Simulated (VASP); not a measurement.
# ZrB2 (P6/mmm) in VASP: a series of runs, part 4 of 4

VASP 6.6.1. The steps go on from the part before.

## Step 5: Single point, PBE (volume scaled by 1.040)

INCAR

```
SYSTEM = ZrB2
ALGO = Normal
EDIFF = 1E-6
ENCUT = 520
GGA = PE
ISIF = 2
ISMEAR = 0
LASPH = .True.
LCHARG = .False.
LREAL = .False.
LWAVE = .False.
NBANDS = 16
NELM = 100
PREC = Accurate
SIGMA = 0.05
```

KPOINTS

```
k-points
0
Gamma
  12 12 10
  0 0 0
```

POSCAR

```
ZrB2
1.0
    3.2093213431      0.0000000000      0.0000000000
   -1.6046606715      2.7793538120      0.0000000000
    0.0000000000      0.0000000000      3.5969442584
Zr B
1 2
Direct
    0.0000000000      0.0000000000      0.0000000000
    0.3333333333      0.6666666667      0.5000000000
    0.6666666667      0.3333333333      0.5000000000
```

Potentials or basis: VASP PAW PBE potentials, release 64 (Zr_sv, B).

Command:

```sh
$ cat potpaw_PBE.64/Zr_sv/POTCAR potpaw_PBE.64/B/POTCAR > POTCAR
$ mpirun -np 1 vasp_std > vasp.out
```

OUTCAR:

```text
SYSTEM = ZrB2
   EDIFF = 1E-6
   ENCUT = 520
   GGA = PE
   ISIF = 2
   ISMEAR = 0
   LASPH = .True.
   LREAL = .False.
   NELM = 100
   PREC = Accurate

 ion  position               nearest neighbor table
   1  0.000  0.000  0.000-   2 2.58   3 2.58   2 2.58   3 2.58   2 2.58   2 2.58   3 2.58   3 2.58
                             3 2.58   3 2.58   2 2.58   2 2.58
   2  0.333  0.667  0.500-   3 1.85   3 1.85   3 1.85   1 2.58   1 2.58   1 2.58   1 2.58   1 2.58
                             1 2.58
   3  0.667  0.333  0.500-   2 1.85   2 1.85   2 1.85   1 2.58   1 2.58   1 2.58   1 2.58   1 2.58
                             1 2.58

  LATTYP: Found a hexagonal cell.
 ALAT       =     3.2093213431
 C/A-ratio  =     1.1207803376

  Lattice vectors:

 A1 = (   3.2093213431,   0.0000000000,   0.0000000000)
 A2 = (  -1.6046606715,   2.7793538120,   0.0000000000)
 A3 = (   0.0000000000,   0.0000000000,   3.5969442584)

Analysis of symmetry for initial positions (statically):
=====================================================================
 Subroutine PRICEL returns:
 Original cell was already a primitive cell.

 Routine SETGRP: Setting up the symmetry group for a
 hexagonal supercell.

 Subroutine GETGRP returns: Found 24 space group operations
 (whereof 24 operations were pure point group operations)
 out of a pool of 24 trial point group operations.

The static configuration has the point symmetry D_6h.

Analysis of symmetry for dynamics (positions and initial velocities):
=====================================================================
 Subroutine PRICEL returns:
 Original cell was already a primitive cell.

 Routine SETGRP: Setting up the symmetry group for a
 hexagonal supercell.

 Subroutine GETGRP returns: Found 24 space group operations
 (whereof 24 operations were pure point group operations)
 out of a pool of 24 trial point group operations.

The dynamic configuration has the point symmetry D_6h.

 Subroutine INISYM returns: Found 24 space group operations
 (whereof 24 operations are pure point group operations),
 and found     1 'primitive' translations

----------------------------------------------------------------------------------------

                                     Primitive cell

  volume of cell :      32.0842

  direct lattice vectors                    reciprocal lattice vectors
     3.209321343  0.000000000  0.000000000     0.311592356  0.179897931  0.000000000
    -1.604660672  2.779353812  0.000000000     0.000000000  0.359795862  0.000000000
     0.000000000  0.000000000  3.596944258     0.000000000  0.000000000  0.278013761

  length of vectors
     3.209321343  3.209321343  3.596944258     0.359795862  0.359795862  0.278013761

  position of ions in fractional coordinates (direct lattice)
     0.000000000  0.000000000  0.000000000
     0.333333333  0.666666667  0.500000000
     0.666666667  0.333333333  0.500000000

  ion indices of the primitive-cell ions
   primitive index   ion index
                 1           1
                 2           2
                 3           3

----------------------------------------------------------------------------------------

 KPOINTS: k-points

Automatic generation of k-mesh.
 Grid dimensions read from file:
 generate k-points for:   12   12   10

[... 21 lines left out ...]
  0.083333  0.000000  0.000000      6.000000
  0.166667 -0.000000  0.000000      6.000000
  0.250000 -0.000000  0.000000      6.000000
  0.333333 -0.000000  0.000000      6.000000
  0.416667 -0.000000  0.000000      6.000000
[... 16 lines left out ...]
  0.250000 -0.000000  0.100000     12.000000
  0.333333 -0.000000  0.100000     12.000000
 [... further k-points ...]
   k-points           NKPTS =    114   k-points in BZ     NKDIM =    114   number of bands    NBANDS=     16
   number of dos      NEDOS =    301   number of ions     NIONS =      3
   total plane-waves  NPLWV =  16128
   dimension x,y,z NGX =    24 NGY =   24 NGZ =   28
   dimension x,y,z NGXF=    48 NGYF=   48 NGZF=   56
   ions per type =               1   2
   NGX,Y,Z   is equivalent  to a cutoff of  12.43, 12.43, 12.94 a.u.
   NGXF,Y,Z  is equivalent  to a cutoff of  24.86, 24.86, 25.88 a.u.
 SYSTEM =  ZrB2
   PREC   = accura    normal or accurate (medium, high low for compatibility)
   ISTART =      0    job   : 0-new  1-cont  2-samecut
   ICHARG =      2    charge: 1-file 2-atom 10-const
   ISPIN  =      1    spin polarized calculation?
   LNONCOLLINEAR =      F non collinear calculations
   LSORBIT =      F    spin-orbit coupling
   LASPH  =      T    aspherical Exc in radial PAW
   ENCUT  =  520.0 eV  38.22 Ry    6.18 a.u.   5.97  5.97  6.69*2*pi/ulx,y,z
   NELM   =    100;   NELMIN=  2; NELMDL= -5     # of ELM steps
   EDIFF  = 0.1E-05   stopping-criterion for ELM
   LREAL  =      F    real-space projection
   EDIFFG = 0.1E-04   stopping-criterion for IOM
   NSW    =      0    number of steps for IOM
   IBRION =     -1    ionic relax: 0-MD 1-quasi-New 2-CG
   NFREE  =      0    steps in history (QN), initial steepest desc. (CG)
   ISIF   =      2    stress and relaxation
   ISYM   =      2    0-nonsym 1-usesym 2-fastsym
   POTIM  = 0.5000    time-step for ionic-motion
   TEBEG  =    0.0;   TEEND  =   0.0 temperature during run
   PSTRESS=    0.0 pullay stress
   NELECT =      18.0000    total number of electrons
   NUPDOWN=      -1.0000    fix difference up-down
   EMIN   =  10.00;   EMAX   =-10.00  energy-range for DOS
   EFERMI =   0.00;   METHOD = LEGACY
   ISMEAR =     0;   SIGMA  =   0.05  broadening in eV -4-tet -1-fermi 0-gaus
   EFERMI_NEDOS =   21; number of points for ismear=-14 and -15
   IALGO  =     38    algorithm
   IMIX   =      4    mixing-type and parameters
     AMIX     =   0.40;   BMIX     =  1.00
     AMIX_MAG =   1.60;   BMIX_MAG =  1.00
  volume/ion in A,a.u.               =      10.69        72.17
  Fermi-wavevector in a.u.,A,eV,Ry     =   1.350212  2.551531 24.804420  1.823073
  Thomas-Fermi vector in A             =   2.477735
   LORBIT       =      0    0 simple, 1 ext, 2 COOP (PROOUT), +10 PAW based schemes
   GGA     = PE    functional components
   LHFCALC =     F    Hartree Fock is set to
   AEXX    =    0.0000 exact exchange contribution
   IVDW    =     0    specifies the selected vdW correction
   LEPSILON=     F    determine dielectric tensor
   LRPA    =     F    only Hartree local field effects (RPA)
 non-spin polarized calculation
 Gauss-broadening in eV      SIGMA  =   0.05
  energy-cutoff  :      520.00
  volume of cell :       32.08
 maximum number of plane-waves:       884
 NGX is ok and might be reduce to    24
   NGX = 11   NGY = 11   NGZ = 13

 number of electron      18.0000000 magnetization

 Free energy of the ion-electron system (eV)
  ---------------------------------------------------
  ext. energy  EPLUGINS =         0.00000000
  ---------------------------------------------------
  free energy    TOTEN  =       -24.94710523 eV

  energy without entropy =      -24.94649599  energy(sigma->0) =      -24.94680061

 E-fermi :  10.1614     XC(G=0): -12.2438

 val. band max:       10.1355115659   @ k =   0.0833   0.0000   0.3000
 cond. band min:      10.1729556260   @ k =   0.0833   0.0833   0.3000
 fundamental gap:      0.0374440601
 Fermi energy:        10.1613979006

 k-point     1 :       0.0000    0.0000    0.0000
  band No.  band energies     occupation
      1     -38.7232      2.00000
      2     -16.8860      2.00000
      3     -16.3847      2.00000
      4     -16.3847      2.00000
      5      -2.4734      2.00000
      6       7.5492      2.00000
[... 433 lines left out ...]
      3     -16.7986      2.00000
      4     -16.5235      2.00000
      5      -0.4945      2.00000
      6       3.7235      2.00000
[... 8 lines left out ...]
     15      17.4103      0.00000
     16      20.0227      0.00000

 [... further k-points ...]

------------------------ aborting loop because EDIFF is reached ----------------------------------------

  FORCE on cell =-STRESS in cart. coord.  units (eV):
  Direction    XX          YY          ZZ          XY          YZ          ZX
  --------------------------------------------------------------------------------------
  -------------------------------------------------------------------------------------
  Total       -1.7113071     -1.7113071     -1.7011943     -0.0000000      0.0000000      0.0000000
  in kB      -85.4570280    -85.4570280    -84.9520288     -0.0000000      0.0000000      0.0000000
  external PRESSURE =     -85.2886949 kB  Pullay stress =       0.0000000 kB

 VOLUME and BASIS-vectors are now :
 -----------------------------------------------------------------------------
  energy-cutoff  :      520.00
  volume of cell :       32.08
      direct lattice vectors                 reciprocal lattice vectors
     3.209321343  0.000000000  0.000000000     0.311592356  0.179897931  0.000000000
    -1.604660672  2.779353812  0.000000000     0.000000000  0.359795862  0.000000000
     0.000000000  0.000000000  3.596944258     0.000000000  0.000000000  0.278013761

 POSITION                                       TOTAL-FORCE (eV/Angst)
 -----------------------------------------------------------------------------------
      0.00000      0.00000      0.00000         0.000000      0.000000      0.000000
     -0.00000      1.85290      1.79847         0.000000     -0.000000      0.000000
      1.60466      0.92645      1.79847        -0.000000      0.000000      0.000000
 -----------------------------------------------------------------------------------
    total drift:                               -0.000000      0.000000      0.000000

  FREE ENERGIE OF THE ION-ELECTRON SYSTEM (eV)
  ---------------------------------------------------
  free  energy   TOTEN  =       -24.9471052318 eV

  energy  without entropy=      -24.9464959887  energy(sigma->0) =      -24.94680061
```

OSZICAR:

```text
N       E                     dE             d eps       ncg     rms          rms(c)
DAV:   1     0.102789809580E+03    0.10279E+03   -0.96351E+03  3648   0.111E+03
DAV:   2    -0.233922228429E+02   -0.12618E+03   -0.12141E+03  4656   0.288E+02
DAV:   3    -0.275369178003E+02   -0.41447E+01   -0.41238E+01  5880   0.448E+01
DAV:   4    -0.275891427381E+02   -0.52225E-01   -0.52216E-01  4248   0.477E+00
DAV:   5    -0.275904143402E+02   -0.12716E-02   -0.12716E-02  5616   0.472E-01    0.196E+01
DAV:   6    -0.249865640034E+02    0.26039E+01   -0.60532E+00  4752   0.158E+01    0.772E+00
DAV:   7    -0.249485921175E+02    0.37972E-01   -0.56278E-01  4904   0.467E+00    0.291E+00
DAV:   8    -0.249506731884E+02   -0.20811E-02   -0.84048E-02  4440   0.227E+00    0.372E-01
DAV:   9    -0.249474098066E+02    0.32634E-02   -0.18012E-02  4608   0.946E-01    0.213E-01
DAV:  10    -0.249470987800E+02    0.31103E-03   -0.17826E-03  4328   0.377E-01    0.323E-02
DAV:  11    -0.249471074369E+02   -0.86569E-05   -0.61723E-05  4504   0.752E-02    0.105E-02
DAV:  12    -0.249471051976E+02    0.22394E-05   -0.28646E-06  4472   0.143E-02    0.549E-03
DAV:  13    -0.249471052318E+02   -0.34202E-07   -0.21799E-07  2248   0.478E-03
   1 F= -.24947105E+02 E0= -.24946801E+02  d E =-.609243E-03
```

stdout:

```text
POSCAR found type information on POSCAR ZrB
 POSCAR found :  2 types and       3 ions
 scaLAPACK will be used
 LDA part: xc-table for (Slater+PW92), standard interpolation
 POSCAR, INCAR and KPOINTS ok, starting setup
 FFT: planning ... GRIDC
 FFT: planning ... GRID_SOFT
 FFT: planning ... GRID
 WAVECAR not read
 entering main loop
```

It took 16 s on 1 thread of Intel Xeon 6975P-C (Granite Rapids), shared host; peak memory 0.18 GiB.

What came out:

| Quantity | Value |
| --- | --- |
| Free energy | -24.9471 eV |
| Pressure | -8.5 GPa |
| Band gap on the k mesh | zero (band 9 reaches 10.57 eV, above the bottom of band 10 at 9.52 eV) |

Levels at points of the mesh, in eV from the Fermi level:
| k point | band 6 | band 7 | band 8 | band 9 | band 10 | band 11 | band 12 | band 13 |
| --- | --- | --- | --- | --- | --- | --- | --- | --- |
| (0.00, 0.00, 0.00) | -2.61 | -2.61 | -2.61 | -2.51 | 3.11 | 3.11 | 3.82 | 3.82 |
| (0.50, 0.00, 0.00) | -8.58 | -3.88 | -3.10 | -2.66 | 2.03 | 2.08 | 4.58 | 4.60 |
| (0.00, 0.00, 0.50) | -6.95 | -1.03 | -1.03 | 0.26 | 0.26 | 0.64 | 0.64 | 1.54 |
| (0.50, 0.00, 0.50) | -7.06 | -4.54 | -4.09 | -2.19 | 3.36 | 3.78 | 4.92 | 5.69 |

## Step 6: Single point, PBE (volume scaled by 1.070)

INCAR

```
SYSTEM = ZrB2
PREC = Accurate ; ENCUT = 520
EDIFF = 1E-7 ; ISMEAR = 0
SIGMA = 0.05 ; LREAL = .False.
LASPH = .True. ; NELM = 60
ALGO = Normal ; ISIF = 2
LWAVE = .False. ; LCHARG = .True.
GGA = PE ; LELF = .True.
LVHAR = .True. ; NBANDS = 16
```

KPOINTS

```
regular mesh
0
Gamma
  12 12 10
  0 0 0
```

POSCAR

```
ZrB2
1.0
    3.2372715594      0.0000000000      0.0000000000
   -1.6186357797      2.8035594094      0.0000000000
    0.0000000000      0.0000000000      3.6370752871
Zr B
1 2
Direct
    0.0000000000      0.0000000000      0.0000000000
    0.3333333333      0.6666666667      0.5000000000
    0.6666666667      0.3333333333      0.5000000000
```

Potentials or basis: VASP PAW PBE potentials, release 64 (Zr_sv, B).

Command:

```sh
$ cat potpaw_PBE.64/Zr_sv/POTCAR potpaw_PBE.64/B/POTCAR > POTCAR
$ mpirun -np 1 vasp_std > vasp.out
```

It took 18 s on 1 thread of Intel Xeon 6975P-C (Granite Rapids), shared host; peak memory 0.18 GiB.

Results (log left out):

```
Free energy            : -24.8823 eV
Pressure               : -14.0 GPa
Band gap on the k mesh : zero (band 9 reaches 10.27 eV, above the bottom of band 10 at 9.22 eV)
```

Levels at points of the mesh, in eV from the Fermi level:
```csv
k point,band 7,band 8,band 9,band 10,band 11,band 12
"(0.00, 0.00, 0.00)",-2.54,-2.54,-2.53,2.99,2.99,3.67
"(0.50, 0.00, 0.00)",-3.80,-3.05,-2.58,1.98,2.00,4.41
"(0.00, 0.00, 0.50)",-1.00,-1.00,0.27,0.27,0.62,0.62
"(0.50, 0.00, 0.50)",-4.43,-4.00,-2.23,3.20,3.66,4.73
```

## Step 7: The runs side by side

| level | potentials or basis | cell | gap on the mesh (eV) | pressure (GPa) |
| --- | --- | --- | --- | --- |
| PBEsol | VASP PAW PBE potentials, release 64 (Zr_sv, B) | a = 3.171, b = 3.171, c = 3.543 Å, angles 90.0, 90.0, 120.0°, 3 atoms | none | -4.5 |
| LDA | VASP PAW LDA potentials, release 64 (Zr_sv, B) | a = 3.171, b = 3.171, c = 3.543 Å, angles 90.0, 90.0, 120.0°, 3 atoms | none | -9.1 |
| PBE | VASP PAW PBE potentials, release 64 (Zr_sv, B) | a = 3.190, b = 3.190, c = 3.570 Å, angles 90.0, 90.0, 120.0°, 3 atoms | none | -4.4 |
| PBE | VASP PAW PBE potentials, release 64 (Zr_sv, B) | a = 3.209, b = 3.209, c = 3.597 Å, angles 90.0, 90.0, 120.0°, 3 atoms | none | -8.5 |
| PBE | VASP PAW PBE potentials, release 64 (Zr_sv, B) | a = 3.237, b = 3.237, c = 3.637 Å, angles 90.0, 90.0, 120.0°, 3 atoms | none | -14.0 |

Alike in all rows: task single point; no spin polarisation; k mesh 12 × 12 × 10; cutoff (eV) 520; smearing gaussian 0.05 eV.

Caveats: the PAW data sets were made with another functional, which shifts forces and pressure a little (some runs).

Absolute energies hang on the potentials; compare differences alone.
